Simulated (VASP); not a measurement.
# MnO2 (P4_2/mnm) in VASP: single point with PBE+U

Aim: the single point of MnO2 with PBE+U.

Everything below comes from runs of VASP 6.6.1. Logs are shortened: lines on timing, memory, paths and dates and some standing lists are left out, and cuts for length are marked.

### Step 1. The cell of the first run

Symmetry: P4_2/mnm, No. 136, tetragonal system. The conventional cell has a = 4.495 Å, b = 4.495 Å, c = 2.955 Å, α = 90.00°, β = 90.00°, γ = 90.00°. Mn (site symmetry mmm) has 6 O at 1.93 Å within 2.6 Å. O (site symmetry m2m) has 3 Mn at 1.93 Å and 1 O at 2.49 Å within 2.6 Å.

### Step 2. Single point, PBE+U, collinear spin, antiferromagnetic start

Input file INCAR:

```
SYSTEM = MnO2
PREC     = Accurate       ! precision mode
ENCUT    = 700            ! plane-wave cutoff, eV
EDIFF    = 1E-6           ! SCF threshold, eV
ISMEAR   = 0              ! smearing method
SIGMA    = 0.0147         ! smearing width, eV
LREAL    = .False.        ! projectors in reciprocal space
LASPH    = .True.         ! aspherical terms in the spheres
NELM     = 200            ! most SCF steps
ALGO     = Normal         ! electronic algorithm
ISIF     = 2              ! what is computed and relaxed
LWAVE    = .False.        ! write WAVECAR
LCHARG   = .False.        ! write CHGCAR
ISPIN    = 2              ! spin polarisation
MAGMOM   = 2.5 -2.5 0 0 0 0 ! initial moments
LORBIT   = 11             ! projections on sites
LMAXMIX  = 4              ! l up to which the mixer works
LDAU     = .True.         ! DFT+U
LDAUTYPE = 2            
LDAUL    = 2 -1           ! shell
LDAUU    = 2.27 0         ! U, eV
LDAUJ    = 0 0          
LDAUPRINT= 1            
GGA      = PE             ! functional
NBANDS   = 40             ! bands
GGA_COMPAT= .False.
```

Input file KPOINTS:

```
Automatic mesh
0
Gamma
  4 4 6
  0 0 0
```

Input file POSCAR:

```
MnO2
1.0
    4.4952209400      0.0000000000      0.0000000000
    0.0000000000      4.4952209400      0.0000000000
    0.0000000000      0.0000000000      2.9549410200
Mn O
2 4
Direct
    0.0000000000      0.0000000000      0.0000000000
    0.5000000000      0.5000000000      0.5000000000
    0.3040000000      0.3040000000      0.0000000000
    0.6960000000      0.6960000000      0.0000000000
    0.8040000000      0.1960000000      0.5000000000
    0.1960000000      0.8040000000      0.5000000000
```

Potentials or basis: VASP PAW PBE potentials, release 64 (Mn_sv, O).

Command:

```console
$ cat potpaw_PBE.64/Mn_sv/POTCAR potpaw_PBE.64/O/POTCAR > POTCAR
$ mpirun -np 1 vasp_std > vasp.out
```

OUTCAR:

```text
SYSTEM = MnO2
   PREC = Accurate
   ENCUT = 700
   EDIFF = 1E-6
   ISMEAR = 0
   LREAL = .False.
   LASPH = .True.
   NELM = 200
   ISIF = 2
   ISPIN = 2
   LORBIT = 11
   GGA = PE

 ion  position               nearest neighbor table
   1  0.000  0.000  0.000-   3 1.93   4 1.93   5 1.93   6 1.93   5 1.93   6 1.93
   2  0.500  0.500  0.500-   5 1.93   6 1.93   3 1.93   4 1.93   3 1.93   4 1.93
   3  0.304  0.304  0.000-   1 1.93   2 1.93   2 1.93
   4  0.696  0.696  0.000-   1 1.93   2 1.93   2 1.93
   5  0.804  0.196  0.500-   2 1.93   1 1.93   1 1.93
   6  0.196  0.804  0.500-   2 1.93   1 1.93   1 1.93

  LATTYP: Found a simple tetragonal cell.
 ALAT       =     4.4952209400
 C/A-ratio  =     0.6573516762

  Lattice vectors:

 A1 = (   4.4952209400,   0.0000000000,   0.0000000000)
 A2 = (   0.0000000000,   4.4952209400,   0.0000000000)
 A3 = (   0.0000000000,   0.0000000000,   2.9549410200)

Analysis of symmetry for initial positions (statically):
=====================================================================
 Subroutine PRICEL returns:
 Original cell was already a primitive cell.

 Routine SETGRP: Setting up the symmetry group for a
 simple tetragonal supercell.

 Subroutine GETGRP returns: Found 16 space group operations
 (whereof  8 operations were pure point group operations)
 out of a pool of 16 trial point group operations.

The static configuration has the point symmetry D_2h.
 The point group associated with its full space group is D_4h.

Analysis of symmetry for dynamics (positions and initial velocities):
=====================================================================
 Subroutine PRICEL returns:
 Original cell was already a primitive cell.

 Routine SETGRP: Setting up the symmetry group for a
 simple tetragonal supercell.

 Subroutine GETGRP returns: Found 16 space group operations
 (whereof  8 operations were pure point group operations)
 out of a pool of 16 trial point group operations.

The dynamic configuration has the point symmetry D_2h.
 The point group associated with its full space group is D_4h.

Analysis of structural, dynamic, and magnetic symmetry:
=====================================================================
 Subroutine PRICEL returns:
 Original cell was already a primitive cell.

 Routine SETGRP: Setting up the symmetry group for a
 simple tetragonal supercell.

 Subroutine GETGRP returns: Found 16 space group operations
 (whereof  8 operations were pure point group operations)
 out of a pool of 16 trial point group operations.

The overall configuration has the point symmetry D_2h.
 The point group associated with its full space group is D_4h.

 Subroutine INISYM returns: Found 16 space group operations
 (whereof  8 operations are pure point group operations),
 and found     1 'primitive' translations

----------------------------------------------------------------------------------------

                                     Primitive cell

  volume of cell :      59.7105

  direct lattice vectors                    reciprocal lattice vectors
     4.495220940  0.000000000  0.000000000     0.222458476  0.000000000  0.000000000
     0.000000000  4.495220940  0.000000000     0.000000000  0.222458476  0.000000000
     0.000000000  0.000000000  2.954941020     0.000000000  0.000000000  0.338416230

  length of vectors
     4.495220940  4.495220940  2.954941020     0.222458476  0.222458476  0.338416230

  position of ions in fractional coordinates (direct lattice)
     0.000000000  0.000000000  0.000000000
     0.500000000  0.500000000  0.500000000
     0.304000000  0.304000000  0.000000000
     0.696000000  0.696000000  0.000000000
     0.804000000  0.196000000  0.500000000
     0.196000000  0.804000000  0.500000000

  ion indices of the primitive-cell ions
   primitive index   ion index
                 1           1
                 2           2
                 3           3
                 4           4
                 5           5
                 6           6

[... 135 lines left out ...]
 occupancies and eigenvectors

  o =  0.0550  v =  0.0000  0.0000  0.0000  0.0000  0.0000 -0.5278 -0.0000 -0.8494 -0.0000 -0.0000      0.0000  0.0000  0.0000  0.0000  0.0000  0.0000  0.0000  0.0000  0.0000  0.0000
  o =  0.1114  v =  0.0000  0.0000  0.0000  0.0000  0.0000  0.0000 -0.7071 -0.0000 -0.7071 -0.0000      0.0000  0.0000  0.0000  0.0000  0.0000  0.0000  0.0000  0.0000  0.0000  0.0000
  o =  0.1297  v =  0.0000  0.0000  0.0000  0.0000  0.0000  0.0000  0.0000  0.0000  0.0000 -1.0000      0.0000  0.0000  0.0000  0.0000  0.0000  0.0000  0.0000  0.0000  0.0000  0.0000
  o =  0.2545  v =  0.0000  0.0000  0.0000  0.0000  0.0000 -0.8494  0.0000  0.5278 -0.0000 -0.0000      0.0000  0.0000  0.0000  0.0000  0.0000  0.0000  0.0000  0.0000  0.0000  0.0000
  o =  0.2686  v =  0.0000  0.0000  0.0000  0.0000  0.0000 -0.0000 -0.7071 -0.0000  0.7071  0.0000      0.0000  0.0000  0.0000  0.0000  0.0000  0.0000  0.0000  0.0000  0.0000  0.0000
  o =  0.4006  v = -0.8477  0.0000  0.5305  0.0000  0.0000  0.0000  0.0000  0.0000  0.0000  0.0000      0.0000  0.0000  0.0000  0.0000  0.0000  0.0000  0.0000  0.0000  0.0000  0.0000
  o =  0.4108  v =  0.0000  0.7071  0.0000 -0.7071  0.0000  0.0000  0.0000  0.0000  0.0000  0.0000      0.0000  0.0000  0.0000  0.0000  0.0000  0.0000  0.0000  0.0000  0.0000  0.0000
  o =  0.9135  v = -0.5305  0.0000 -0.8477  0.0000 -0.0000  0.0000  0.0000  0.0000  0.0000  0.0000      0.0000  0.0000  0.0000  0.0000  0.0000  0.0000  0.0000  0.0000  0.0000  0.0000
  o =  0.9174  v =  0.0000 -0.7071  0.0000 -0.7071 -0.0000  0.0000  0.0000  0.0000  0.0000  0.0000      0.0000  0.0000  0.0000  0.0000  0.0000  0.0000  0.0000  0.0000  0.0000  0.0000
  o =  0.9193  v =  0.0000 -0.0000 -0.0000  0.0000  1.0000  0.0000  0.0000  0.0000  0.0000  0.0000      0.0000  0.0000  0.0000  0.0000  0.0000  0.0000  0.0000  0.0000  0.0000  0.0000

atom =   2  type =  1  l = 2

 onsite density matrix

spin component  1

  0.1989  0.0000  0.0895  0.0000 -0.0000
  0.0000  0.1900  0.0000  0.0786  0.0000
  0.0895  0.0000  0.1106  0.0000 -0.0000
  0.0000  0.0786  0.0000  0.1900  0.0000
 -0.0000  0.0000 -0.0000  0.0000  0.1297

spin component  2

  0.5449  0.0000 -0.2306  0.0000  0.0000
  0.0000  0.6641  0.0000 -0.2533  0.0000
 -0.2306  0.0000  0.7691  0.0000 -0.0000
  0.0000 -0.2533  0.0000  0.6641  0.0000
  0.0000  0.0000 -0.0000  0.0000  0.9193

 occupancies and eigenvectors

  o =  0.0550  v = -0.5278 -0.0000  0.8494  0.0000  0.0000  0.0000  0.0000  0.0000  0.0000  0.0000      0.0000  0.0000  0.0000  0.0000  0.0000  0.0000  0.0000  0.0000  0.0000  0.0000
  o =  0.1114  v = -0.0000  0.7071 -0.0000 -0.7071 -0.0000  0.0000  0.0000  0.0000  0.0000  0.0000      0.0000  0.0000  0.0000  0.0000  0.0000  0.0000  0.0000  0.0000  0.0000  0.0000
  o =  0.1297  v =  0.0000 -0.0000 -0.0000 -0.0000  1.0000  0.0000  0.0000  0.0000  0.0000  0.0000      0.0000  0.0000  0.0000  0.0000  0.0000  0.0000  0.0000  0.0000  0.0000  0.0000
  o =  0.2545  v = -0.8494  0.0000 -0.5278  0.0000  0.0000  0.0000  0.0000  0.0000  0.0000  0.0000      0.0000  0.0000  0.0000  0.0000  0.0000  0.0000  0.0000  0.0000  0.0000  0.0000
  o =  0.2686  v = -0.0000 -0.7071  0.0000 -0.7071 -0.0000  0.0000  0.0000  0.0000  0.0000  0.0000      0.0000  0.0000  0.0000  0.0000  0.0000  0.0000  0.0000  0.0000  0.0000  0.0000
  o =  0.4006  v =  0.0000  0.0000  0.0000  0.0000  0.0000 -0.8477  0.0000 -0.5305  0.0000  0.0000      0.0000  0.0000  0.0000  0.0000  0.0000  0.0000  0.0000  0.0000  0.0000  0.0000
  o =  0.4108  v =  0.0000  0.0000  0.0000  0.0000  0.0000  0.0000 -0.7071  0.0000 -0.7071 -0.0000      0.0000  0.0000  0.0000  0.0000  0.0000  0.0000  0.0000  0.0000  0.0000  0.0000
  o =  0.9135  v =  0.0000  0.0000  0.0000  0.0000  0.0000 -0.5305  0.0000  0.8477  0.0000 -0.0000      0.0000  0.0000  0.0000  0.0000  0.0000  0.0000  0.0000  0.0000  0.0000  0.0000
  o =  0.9174  v =  0.0000  0.0000  0.0000  0.0000  0.0000  0.0000  0.7071  0.0000 -0.7071  0.0000      0.0000  0.0000  0.0000  0.0000  0.0000  0.0000  0.0000  0.0000  0.0000  0.0000
  o =  0.9193  v =  0.0000  0.0000  0.0000  0.0000  0.0000  0.0000 -0.0000  0.0000  0.0000  1.0000      0.0000  0.0000  0.0000  0.0000  0.0000  0.0000  0.0000  0.0000  0.0000  0.0000

 number of electron      54.0000002 magnetization       0.0000000

 Free energy of the ion-electron system (eV)
  ---------------------------------------------------
  ext. energy  EPLUGINS =         0.00000000
  ---------------------------------------------------
  free energy    TOTEN  =       -44.95493606 eV

  energy without entropy =      -44.95493606  energy(sigma->0) =      -44.95493606

 E-fermi :   5.6329     XC(G=0): -11.6593

 val. band max:        5.5275088332   @ k =   0.0000   0.0000   0.0000
 cond. band min:       5.7665666376   @ k =   0.0000   0.0000   0.0000
 fundamental gap:      0.2390578045
 Fermi energy:         5.6328797625

 spin component 1

 k-point     1 :       0.0000    0.0000    0.0000
  band No.  band energies     occupation
      1     -76.5022      1.00000
      2     -73.2726      1.00000
      3     -45.2071      1.00000
      4     -45.1437      1.00000
      5     -45.0757      1.00000
      6     -42.0401      1.00000
[... 997 lines left out ...]
     38      18.5274      0.00000
     39      20.3970      0.00000
 Fermi energy:         5.6328797625

 spin component 2

 k-point     1 :       0.0000    0.0000    0.0000
  band No.  band energies     occupation
      1     -76.5022      1.00000
      2     -73.2726      1.00000
      3     -45.2071      1.00000
      4     -45.1437      1.00000
      5     -45.0757      1.00000
      6     -42.0401      1.00000
[... 997 lines left out ...]
     38      18.5274      0.00000
     39      20.3970      0.00000
 [bands above 39 left out]

------------------------ aborting loop because EDIFF is reached ----------------------------------------

  FORCE on cell =-STRESS in cart. coord.  units (eV):
  Direction    XX          YY          ZZ          XY          YZ          ZX
  --------------------------------------------------------------------------------------
  -------------------------------------------------------------------------------------
  Total       -3.5623893     -3.5623893     -4.9301271      0.0000000      0.0000000      0.0000000
  in kB      -95.5874911    -95.5874911   -132.2871917      0.0000000      0.0000000      0.0000000
  external PRESSURE =    -107.8207246 kB  Pullay stress =       0.0000000 kB

 VOLUME and BASIS-vectors are now :
 -----------------------------------------------------------------------------
  energy-cutoff  :      700.00
  volume of cell :       59.71
      direct lattice vectors                 reciprocal lattice vectors
     4.495220940  0.000000000  0.000000000     0.222458476  0.000000000  0.000000000
     0.000000000  4.495220940  0.000000000     0.000000000  0.222458476  0.000000000
     0.000000000  0.000000000  2.954941020     0.000000000  0.000000000  0.338416230

 POSITION                                       TOTAL-FORCE (eV/Angst)
 -----------------------------------------------------------------------------------
      0.00000      0.00000      0.00000         0.000000      0.000000     -0.000000
      2.24761      2.24761      1.47747         0.000000      0.000000     -0.000000
      1.36655      1.36655      0.00000         0.262868      0.262868      0.000000
      3.12867      3.12867      0.00000        -0.262868     -0.262868     -0.000000
      3.61416      0.88106      1.47747         0.262868     -0.262868     -0.000000
      0.88106      3.61416      1.47747        -0.262868      0.262868     -0.000000
 -----------------------------------------------------------------------------------
    total drift:                                0.000000     -0.000000     -0.000000

  FREE ENERGIE OF THE ION-ELECTRON SYSTEM (eV)
  ---------------------------------------------------
  free  energy   TOTEN  =       -44.9549360556 eV

  energy  without entropy=      -44.9549360556  energy(sigma->0) =      -44.95493606

 total charge

# of ion       s       p       d       tot
------------------------------------------
    1        2.189   6.094   4.358  12.641
    2        2.189   6.094   4.358  12.641
    3        1.561   3.442   0.000   5.003
    4        1.561   3.442   0.000   5.003
    5        1.561   3.442   0.000   5.003
    6        1.561   3.442   0.000   5.003
--------------------------------------------------
tot         10.623  25.956   8.716  45.294

 magnetization (x)

# of ion       s       p       d       tot
------------------------------------------
    1        0.014   0.012   2.736   2.762
    2       -0.014  -0.012  -2.736  -2.762
    3       -0.001  -0.017   0.000  -0.018
    4       -0.001  -0.017   0.000  -0.018
    5        0.001   0.017   0.000   0.018
    6        0.001   0.017   0.000   0.018
--------------------------------------------------
tot          0.000   0.000  -0.000  -0.000
```

Wall time 2.2 min (1 thread of Intel Xeon Platinum 8488C (Sapphire Rapids), shared host); peak memory 0.31 GiB.

What came out:

| Item | Value |
| --- | --- |
| Free energy | -44.9549 eV |
| Pressure | -10.8 GPa |
| Largest force | 0.372 eV/Å |
| Band gap on the k mesh | 0.24 eV |
| Net moment | 0.00 μB per cell |
| Site moments | Mn +2.76, -2.76; O -0.02, +0.02 (each value once) μB |
| Valence electrons inside the program's atomic spheres | Mn 12.64; O 5.00 |

Forces on the atoms (eV/Å):
```
Mn   0.000  0.000  0.000
Mn   0.000  0.000  0.000
O    0.263  0.263  0.000
O   -0.263 -0.263  0.000
O    0.263 -0.263  0.000
O   -0.263  0.263  0.000
```

Stress tensor (GPa, compression positive):
```
 -9.56   0.00   0.00
  0.00  -9.56   0.00
  0.00   0.00 -13.23
```

Eigenvalues of the final occupation matrices:
| site | spin | trace | eigenvalues |
| --- | --- | --- | --- |
| site 1 d | 1 | 3.56 | 0.40 0.41 0.91 0.92 0.92 |
| site 1 d | 2 | 0.82 | 0.05 0.11 0.13 0.25 0.27 |
| site 2 d | 1 | 0.82 | 0.05 0.11 0.13 0.25 0.27 |
| site 2 d | 2 | 3.56 | 0.40 0.41 0.91 0.92 0.92 |

Caveat: the cell stands under tension. A k mesh can miss the band edges.
